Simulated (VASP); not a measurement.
## InC2: relaxation of cell and atoms with PBE

InC2:

```xyz
12
Lattice="5.1120 0.0000 0.0000 0.0000 5.1120 0.0000 0.0000 0.0000 5.1120" Properties=species:S:1:pos:R:3 pbc="T T T"
In    0.0000    0.0000    0.0000
In    2.5560    0.0000    2.5560
In    2.5560    2.5560    0.0000
In    0.0000    2.5560    2.5560
C     3.1644    4.5037    0.6084
C     4.5037    0.6084    3.1644
C     0.6084    3.1644    4.5037
C     1.9476    1.9476    1.9476
C     3.1644    3.1644    3.1644
C     4.5037    1.9476    0.6084
C     0.6084    4.5037    1.9476
C     1.9476    0.6084    4.5037
```

The cell was generated, and may not be a known phase.

| Item | Value |
| --- | --- |
| Program | VASP 6.6.1 |
| Task | relaxation of cell and atoms |
| Functional | PBE |
| Potentials or basis | VASP PAW PBE potentials, release 64 (In_d, C) |
| Cutoff | 600 eV |
| k mesh | 4 × 4 × 4 |
| Occupations | gaussian, width 0.1 eV |
| Spin | no spin polarisation |
| Dipole correction | no |
| Further INCAR settings | ALGO = Normal; EDIFF = 1e-07; IBRION = 2; EDIFFG = -0.04; NSW = 90; ISIF = 3 |

```json
{
  "Relaxed volume": "14.32 Å³/atom",
  "Relaxed cell": "a = 5.559 Å, b = 5.559 Å, c = 5.559 Å, α = 90.00°, β = 90.00°, γ = 90.00°",
  "Space group after relaxing (to 0.1 Å)": "Pa-3 (No. 205)",
  "Pressure after relaxing": "0.0 GPa",
  "Band gap on the k mesh": "zero (bands 42 and 43 overlap by 2.27 eV)"
}
```

Forces on the atoms (eV/Å):
```
In   0.000  0.000  0.000
In   0.000  0.000  0.000
In   0.000  0.000  0.000
In   0.000  0.000  0.000
C    0.002 -0.002  0.002
C   -0.002  0.002  0.002
C    0.002  0.002 -0.002
C   -0.002 -0.002 -0.002
C    0.002  0.002  0.002
C   -0.002 -0.002  0.002
C    0.002 -0.002 -0.002
C   -0.002  0.002 -0.002
```

Final structure:
```
In C
1.0
     5.55924    0.00000    0.00000
     0.00000    5.55924    0.00000
     0.00000    0.00000    5.55924
In C
4 8
Direct
  0.00000 0.00000 0.00000
  0.50000 0.00000 0.50000
  0.50000 0.50000 0.00000
  0.00000 0.50000 0.50000
  0.56696 0.93304 0.06696
  0.93304 0.06696 0.56696
  0.06696 0.56696 0.93304
  0.43304 0.43304 0.43304
  0.56696 0.56696 0.56696
  0.93304 0.43304 0.06696
  0.06696 0.93304 0.43304
  0.43304 0.06696 0.93304
```

Levels at points of the mesh, in eV from the Fermi level:
| k point | band 39 | band 40 | band 41 | band 42 | band 43 | band 44 | band 45 | band 46 |
| --- | --- | --- | --- | --- | --- | --- | --- | --- |
| (0.00, 0.00, 0.00) | -3.07 | -3.07 | -1.23 | -1.23 | -1.23 | 3.35 | 3.35 | 3.35 |
| (0.50, 0.00, 0.00) | -2.01 | -2.01 | -0.35 | -0.35 | -0.11 | -0.11 | 2.01 | 2.01 |
| (0.50, 0.50, 0.00) | -2.68 | -2.68 | 0.69 | 0.69 | 0.69 | 0.69 | 1.63 | 1.63 |
| (0.50, 0.50, 0.50) | -2.42 | -2.42 | 1.04 | 1.04 | 1.04 | 1.04 | 1.38 | 1.38 |

It took 15 min on 1 thread of Intel(R) Xeon(R) 6975P-C (Granite Rapids), with other jobs on the host, peak memory 0.3 GiB.

Caveat: the volume moved by over 15 % at a fixed basis, so the end points are rough; spin-orbit coupling is left out, which moves the levels of the heavy elements.
